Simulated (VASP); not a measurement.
# LiSi16 (a cell with a defect) in VASP: single point with PBE

Aim: the single point of LiSi16 (a cell with a defect) with PBE.

Program: VASP 6.6.1. These are calculated values, not measurements. Logs are shortened: lines on timing, memory, paths and dates and some standing lists are left out, and cuts for length are marked.

### 1 The cell of the first run

The cell holds a defect, 17 atoms: a = 7.679 Å, b = 7.679 Å, c = 7.679 Å, α = 60.00°, β = 60.00°, γ = 60.00°.

### 2 Single point, PBE, collinear spin, zero start

INCAR

```
ALGO     = Normal         # electronic algorithm
EDIFF    = 1E-7           # SCF threshold, eV
ENCUT    = 520            # plane-wave cutoff, eV
GGA      = PE             # functional
ISIF     = 2              # what is computed and relaxed
ISMEAR   = 0              # smearing method
ISPIN    = 2              # spin polarisation
LASPH    = True           # aspherical terms in the spheres
LCHARG   = False          # write CHGCAR
LORBIT   = 11             # projections on sites
LREAL    = Auto         
LWAVE    = False          # write WAVECAR
MAGMOM   = 0 0 0 0 0 0 0 0 0 0 0 0 0 0 0 0 0 # initial moments
NBANDS   = 52             # bands
NELM     = 150            # most SCF steps
PREC     = Accurate       # precision mode
SIGMA    = 0.05           # smearing width, eV
```

KPOINTS

```
k-points
0
Gamma
  2 2 2
```

POSCAR

```
LiSi16
1.0
    0.0000000000      5.4300000000      5.4300000000
    5.4300000000      0.0000000000      5.4300000000
    5.4300000000      5.4300000000      0.0000000000
Si Li
16 1
Direct
    0.0132627072     -0.0113319521     -0.0014010129
    0.1376794659      0.1198754144      0.1223737569
    0.0082220994     -0.0025791897      0.4967464088
    0.1376818600      0.1198940147      0.6191991713
    0.0132708103      0.4992744936     -0.0014059853
    0.1354561694      0.6216771639      0.1209976059
    0.0132401473      0.4992917127      0.4879856354
    0.1376814917      0.6230385820      0.6191945672
    0.5120301105     -0.0023848066     -0.0074581031
    0.6340476059      0.1198719153      0.1225914365
    0.5120408840     -0.0023830571      0.4969171271
    0.6363512891      0.1213809392      0.6206927256
    0.5023298343      0.4993942910     -0.0013233886
    0.6340507366      0.6232888582      0.1225890424
    0.5120381215      0.4932307551      0.4969167587
    0.6340382136      0.6232975138      0.6191689687
   -0.1146716390      0.3717254144      0.8710219153
```

Potentials or basis: VASP PAW PBE potentials, release 64 (Si, Li_sv).

Launch:

```
> cat potpaw_PBE.64/Si/POTCAR potpaw_PBE.64/Li_sv/POTCAR > POTCAR
> mpirun -np 1 vasp_std > vasp.out
```

OUTCAR:

```text
EDIFF = 1E-7
   ENCUT = 520
   GGA = PE
   ISIF = 2
   ISMEAR = 0
   ISPIN = 2
   LASPH = True
   LORBIT = 11
   LREAL = Auto
   NELM = 150
   PREC = Accurate

 ion  position               nearest neighbor table
   1  0.013  0.989  0.999-   6 2.30  10 2.38   2 2.38   4 2.38  17 2.40
   2  0.138  0.120  0.122-   9 2.35   3 2.35   1 2.38   5 2.38  17 2.74
   3  0.008  0.997  0.497-  12 2.33   2 2.35   8 2.35   4 2.35
   4  0.138  0.120  0.619-  11 2.35   3 2.35   7 2.38   1 2.38  17 2.73
   5  0.013  0.499  0.999-   6 2.30  14 2.38   2 2.38   8 2.38  17 2.40
   6  0.135  0.622  0.121-  13 2.30   7 2.30   1 2.30   5 2.30
   7  0.013  0.499  0.488-   6 2.30  16 2.38   8 2.38   4 2.38  17 2.40
   8  0.138  0.623  0.619-  15 2.35   3 2.35   7 2.38   5 2.38  17 2.73
   9  0.512  0.998  0.993-  12 2.33  10 2.35  14 2.35   2 2.35
  10  0.634  0.120  0.123-   9 2.35  11 2.35   1 2.38  13 2.38  17 2.73
  11  0.512  0.998  0.497-  12 2.33  16 2.35  10 2.35   4 2.35
  12  0.636  0.121  0.621-   9 2.33  15 2.33  11 2.33   3 2.33
  13  0.502  0.499  0.999-   6 2.30  16 2.38  10 2.38  14 2.38  17 2.40
  14  0.634  0.623  0.123-   9 2.35  15 2.35   5 2.38  13 2.38  17 2.73
  15  0.512  0.493  0.497-  12 2.33  16 2.35  14 2.35   8 2.35
  16  0.634  0.623  0.619-  15 2.35  11 2.35   7 2.38  13 2.38  17 2.73
  17  0.885  0.372  0.871-  13 2.40   7 2.40   1 2.40   5 2.40  14 2.73  10 2.73  16 2.73   4 2.73
                             8 2.73   2 2.74

  LATTYP: Found a face centered cubic cell.
 ALAT       =    10.8600000000

  Lattice vectors:

 A1 = (   0.0000000000,   5.4300000000,   5.4300000000)
 A2 = (   5.4300000000,   0.0000000000,   5.4300000000)
 A3 = (   5.4300000000,   5.4300000000,   0.0000000000)

Analysis of symmetry for initial positions (statically):
=====================================================================
 Subroutine PRICEL returns:
 Original cell was already a primitive cell.

 Routine SETGRP: Setting up the symmetry group for a
 face centered cubic supercell.

 Subroutine GETGRP returns: Found  1 space group operations
 (whereof  1 operations were pure point group operations)
 out of a pool of 48 trial point group operations.

The static configuration has the point symmetry C_1 .

Analysis of symmetry for dynamics (positions and initial velocities):
=====================================================================
 Subroutine PRICEL returns:
 Original cell was already a primitive cell.

 Routine SETGRP: Setting up the symmetry group for a
 face centered cubic supercell.

 Subroutine GETGRP returns: Found  1 space group operations
 (whereof  1 operations were pure point group operations)
 out of a pool of 48 trial point group operations.

The dynamic configuration has the point symmetry C_1 .

Analysis of structural, dynamic, and magnetic symmetry:
=====================================================================
 Subroutine PRICEL returns:
 Original cell was already a primitive cell.

 Routine SETGRP: Setting up the symmetry group for a
 face centered cubic supercell.

 Subroutine GETGRP returns: Found  1 space group operations
 (whereof  1 operations were pure point group operations)
 out of a pool of 48 trial point group operations.

The overall configuration has the point symmetry C_1 .

 Subroutine INISYM returns: Found  1 space group operations
 (whereof  1 operations are pure point group operations),
 and found     1 'primitive' translations

----------------------------------------------------------------------------------------

                                     Primitive cell

  volume of cell :     320.2060

  direct lattice vectors                    reciprocal lattice vectors
     0.000000000  5.430000000  5.430000000    -0.092081031  0.092081031  0.092081031
     5.430000000  0.000000000  5.430000000     0.092081031 -0.092081031  0.092081031
     5.430000000  5.430000000  0.000000000     0.092081031  0.092081031 -0.092081031

  length of vectors
     7.679179644  7.679179644  7.679179644     0.159489025  0.159489025  0.159489025

  position of ions in fractional coordinates (direct lattice)
     0.013262707  0.988668048  0.998598987
     0.137679466  0.119875414  0.122373757
     0.008222099  0.997420810  0.496746409
     0.137681860  0.119894015  0.619199171
     0.013270810  0.499274494  0.998594015
     0.135456169  0.621677164  0.120997606
[... 9 lines left out ...]
     0.634038214  0.623297514  0.619168969
     0.885328361  0.371725414  0.871021915

  ion indices of the primitive-cell ions
   primitive index   ion index
                 1           1
                 2           2
                 3           3
                 4           4
[... 39 lines left out ...]

 Following reciprocal coordinates:
            Coordinates               Weight
  0.000000  0.000000  0.000000      1.000000
  0.500000  0.000000  0.000000      1.000000
  0.000000  0.500000  0.000000      1.000000
  0.000000  0.000000  0.500000      1.000000
  0.500000  0.500000  0.500000      1.000000
  0.500000  0.500000  0.000000      1.000000
  0.000000  0.500000  0.500000      1.000000
  0.500000  0.000000  0.500000      1.000000
   k-points           NKPTS =      8   k-points in BZ     NKDIM =      8   number of bands    NBANDS=     52
   number of dos      NEDOS =    301   number of ions     NIONS =     17
   total plane-waves  NPLWV = 216000
   dimension x,y,z NGX =    60 NGY =   60 NGZ =   60
   dimension x,y,z NGXF=   120 NGYF=  120 NGZF=  120
   ions per type =              16   1
   NGX,Y,Z   is equivalent  to a cutoff of  12.99, 12.99, 12.99 a.u.
   NGXF,Y,Z  is equivalent  to a cutoff of  25.98, 25.98, 25.98 a.u.
 SYSTEM =  unknown system
   PREC   = accura    normal or accurate (medium, high low for compatibility)
   ISTART =      0    job   : 0-new  1-cont  2-samecut
   ICHARG =      2    charge: 1-file 2-atom 10-const
   ISPIN  =      2    spin polarized calculation?
   LNONCOLLINEAR =      F non collinear calculations
   LSORBIT =      F    spin-orbit coupling
   LASPH  =      T    aspherical Exc in radial PAW
   ENCUT  =  520.0 eV  38.22 Ry    6.18 a.u.  14.28 14.28 14.28*2*pi/ulx,y,z
   NELM   =    150;   NELMIN=  2; NELMDL= -5     # of ELM steps
   EDIFF  = 0.1E-06   stopping-criterion for ELM
   LREAL  =      T    real-space projection
   EDIFFG = 0.1E-05   stopping-criterion for IOM
   NSW    =      0    number of steps for IOM
   IBRION =     -1    ionic relax: 0-MD 1-quasi-New 2-CG
   NFREE  =      0    steps in history (QN), initial steepest desc. (CG)
   ISIF   =      2    stress and relaxation
   ISYM   =      2    0-nonsym 1-usesym 2-fastsym
   POTIM  = 0.5000    time-step for ionic-motion
   TEBEG  =    0.0;   TEEND  =   0.0 temperature during run
   PSTRESS=    0.0 pullay stress
   NELECT =      67.0000    total number of electrons
   NUPDOWN=      -1.0000    fix difference up-down
   EMIN   =  10.00;   EMAX   =-10.00  energy-range for DOS
   EFERMI =   0.00;   METHOD = LEGACY
   ISMEAR =     0;   SIGMA  =   0.05  broadening in eV -4-tet -1-fermi 0-gaus
   EFERMI_NEDOS =   21; number of points for ismear=-14 and -15
   IALGO  =     38    algorithm
   IMIX   =      4    mixing-type and parameters
     AMIX     =   0.40;   BMIX     =  1.00
     AMIX_MAG =   1.60;   BMIX_MAG =  1.00
  volume/ion in A,a.u.               =      18.84       127.11
  Fermi-wavevector in a.u.,A,eV,Ry     =   0.971904  1.836632 12.852022  0.944597
  Thomas-Fermi vector in A             =   2.102159
   LORBIT       =     11    0 simple, 1 ext, 2 COOP (PROOUT), +10 PAW based schemes
   GGA     = PE    functional components
   LHFCALC =     F    Hartree Fock is set to
   AEXX    =    0.0000 exact exchange contribution
   IVDW    =     0    specifies the selected vdW correction
   LEPSILON=     F    determine dielectric tensor
   LRPA    =     F    only Hartree local field effects (RPA)
 spin polarized calculation
 Gauss-broadening in eV      SIGMA  =   0.05
  energy-cutoff  :      520.00
  volume of cell :      320.21
 maximum number of plane-waves:      8646
 NGX is ok and might be reduce to    60

 number of electron      67.0000000 magnetization       0.0000005

 number of electron      67.0000000 magnetization      -0.0000048

 Free energy of the ion-electron system (eV)
  ---------------------------------------------------
  ext. energy  EPLUGINS =         0.00000000
  ---------------------------------------------------
  free energy    TOTEN  =       -86.86773621 eV

  energy without entropy =      -86.85941952  energy(sigma->0) =      -86.86357786

 E-fermi :   6.6639     XC(G=0):  -9.5299

 val. band max:        6.6614060690   @ k =   0.0000   0.0000   0.0000
 cond. band min:       6.8336553111   @ k =   0.0000   0.0000   0.0000
 fundamental gap:      0.1722492421
 Fermi energy:         6.6639425135

 spin component 1

 k-point     1 :       0.0000    0.0000    0.0000
  band No.  band energies     occupation
      1     -40.4702      1.00000
      2      -5.9811      1.00000
      3      -3.7414      1.00000
      4      -3.6569      1.00000
      5      -3.6567      1.00000
      6      -3.6545      1.00000
[... 373 lines left out ...]
     44      10.2517      0.00000
     45      10.3307      0.00000
 Fermi energy:         6.6639425135

 spin component 2

 k-point     1 :       0.0000    0.0000    0.0000
  band No.  band energies     occupation
      1     -40.4702      1.00000
      2      -5.9811      1.00000
      3      -3.7414      1.00000
      4      -3.6569      1.00000
      5      -3.6567      1.00000
      6      -3.6545      1.00000
[... 373 lines left out ...]
     44      10.2517      0.00000
     45      10.3307      0.00000
 [bands above 45 left out]

------------------------ aborting loop because EDIFF is reached ----------------------------------------

  FORCE on cell =-STRESS in cart. coord.  units (eV):
  Direction    XX          YY          ZZ          XY          YZ          ZX
  --------------------------------------------------------------------------------------
  -------------------------------------------------------------------------------------
  Total        7.0628085      7.0629940      7.0623540     -0.0296159      0.0303194     -0.0260857
  in kB       35.3393478     35.3402759     35.3370738     -0.1481856      0.1517056     -0.1305218
  external PRESSURE =      35.3388992 kB  Pullay stress =       0.0000000 kB

 VOLUME and BASIS-vectors are now :
 -----------------------------------------------------------------------------
  energy-cutoff  :      520.00
  volume of cell :      320.21
      direct lattice vectors                 reciprocal lattice vectors
     0.000000000  5.430000000  5.430000000    -0.092081031  0.092081031  0.092081031
     5.430000000  0.000000000  5.430000000     0.092081031 -0.092081031  0.092081031
     5.430000000  5.430000000  0.000000000     0.092081031  0.092081031 -0.092081031

 POSITION                                       TOTAL-FORCE (eV/Angst)
 -----------------------------------------------------------------------------------
     10.79086      5.49441      5.44048        -0.019565      0.019986     -0.006121
      1.31541      1.41209      1.39852         0.002680     -0.011336     -0.003023
      8.11333      2.74198      5.46064        -0.001671      0.001473      0.001930
      4.01328      4.10986      1.39864         0.011378     -0.002734     -0.002848
      8.13343      5.49443      2.78312         0.006371      0.019231      0.018933
      4.03272      1.39254      4.11123         0.003213     -0.003408     -0.003560
[... 9 lines left out ...]
      6.74659      6.80491      6.82733         0.007515      0.012243     -0.007947
      6.74812      9.53698      6.82580         0.000898     -0.001427     -0.001542
 -----------------------------------------------------------------------------------
    total drift:                               -0.001182      0.003610      0.002964

  FREE ENERGIE OF THE ION-ELECTRON SYSTEM (eV)
  ---------------------------------------------------
  free  energy   TOTEN  =       -86.8677362069 eV

  energy  without entropy=      -86.8594195210  energy(sigma->0) =      -86.86357786

 total charge

# of ion       s       p       d       tot
------------------------------------------
    1        0.745   0.964   0.000   1.709
    2        0.737   0.948   0.000   1.686
    3        0.743   0.954   0.000   1.697
    4        0.737   0.948   0.000   1.686
    5        0.745   0.964   0.000   1.709
    6        0.733   0.977   0.000   1.710
[... 9 lines left out ...]
   16        0.737   0.949   0.000   1.686
   17        2.028   0.088   0.000   2.116
--------------------------------------------------
tot         13.869  15.398   0.000  29.267

 magnetization (x)

# of ion       s       p       d       tot
------------------------------------------
    1       -0.000  -0.000   0.000  -0.000
    2       -0.000   0.000   0.000  -0.000
    3       -0.000  -0.000   0.000  -0.000
    4       -0.000   0.000   0.000  -0.000
    5       -0.000  -0.000   0.000  -0.000
    6        0.000  -0.000   0.000  -0.000
[... 9 lines left out ...]
   16       -0.000   0.000   0.000  -0.000
   17        0.000   0.000   0.000   0.000
--------------------------------------------------
tot         -0.000  -0.000   0.000  -0.000
```

It took 9.9 min on 1 thread of Intel Xeon Platinum 8259CL at 2.50GHz (Skylake/Cascade Lake), shared host; peak memory 0.71 GiB.

What came out:

```
Free energy                                           : -86.8677 eV
Largest force                                         : 0.030 eV/Å
Net moment                                            : 0.00 μB per cell
Valence electrons inside the program's atomic spheres : Si 1.71, 1.69, 1.70 (each value once); Li 2.12
```

Forces in eV/Å, atoms in the order of the input:
```
Si  -0.020  0.020 -0.006
Si   0.003 -0.011 -0.003
Si  -0.002  0.001  0.002
Si   0.011 -0.003 -0.003
Si   0.006  0.019  0.019
Si   0.003 -0.003 -0.004
Si  -0.021 -0.007  0.021
Si   0.003 -0.003 -0.011
Si   0.005  0.004 -0.005
Si   0.008 -0.007  0.013
Si  -0.003 -0.004 -0.004
Si   0.000 -0.002  0.000
Si   0.005 -0.004 -0.005
Si  -0.013 -0.007 -0.008
Si   0.004 -0.004  0.003
Si   0.008  0.012 -0.008
Li   0.001 -0.001 -0.002
```

Levels at points of the mesh, in eV from the Fermi level:
Spin up:
```tsv
k point	band 31	band 32	band 33	band 34	band 35	band 36
(0.00, 0.00, 0.00)	-0.67	-0.67	-0.67	-0.07	-0.07	-0.07
(0.50, 0.00, 0.00)	-1.48	-1.40	-1.40	0.51	0.70	0.70
(0.00, 0.50, 0.00)	-1.48	-1.41	-1.40	0.51	0.70	0.70
(0.00, 0.00, 0.50)	-1.48	-1.41	-1.40	0.51	0.70	0.70
(0.50, 0.50, 0.50)	-1.48	-1.41	-1.40	0.51	0.70	0.70
(0.50, 0.50, 0.00)	-2.05	-1.97	-1.94	0.37	0.43	1.49
(0.00, 0.50, 0.50)	-2.05	-1.97	-1.94	0.37	0.43	1.49
(0.50, 0.00, 0.50)	-2.05	-1.97	-1.94	0.37	0.43	1.49
```
Spin down:
| k point | band 31 | band 32 | band 33 | band 34 | band 35 | band 36 |
| --- | --- | --- | --- | --- | --- | --- |
| (0.00, 0.00, 0.00) | -0.67 | -0.67 | -0.67 | -0.07 | -0.07 | -0.07 |
| (0.50, 0.00, 0.00) | -1.48 | -1.40 | -1.40 | 0.51 | 0.70 | 0.70 |
| (0.00, 0.50, 0.00) | -1.48 | -1.41 | -1.40 | 0.51 | 0.70 | 0.70 |
| (0.00, 0.00, 0.50) | -1.48 | -1.41 | -1.40 | 0.51 | 0.70 | 0.70 |
| (0.50, 0.50, 0.50) | -1.48 | -1.41 | -1.40 | 0.51 | 0.70 | 0.70 |
| (0.50, 0.50, 0.00) | -2.05 | -1.97 | -1.94 | 0.37 | 0.43 | 1.49 |
| (0.00, 0.50, 0.50) | -2.05 | -1.97 | -1.94 | 0.37 | 0.43 | 1.49 |
| (0.50, 0.00, 0.50) | -2.05 | -1.97 | -1.94 | 0.37 | 0.43 | 1.49 |

Caveat: the k points lie up to 0.50 Å⁻¹ apart; the cutoff is under 1.25 times the usual one of these potentials, so pressure, stress and relaxed cells hold a basis-set (Pulay) error; no moment was typed at the start, so none could form.
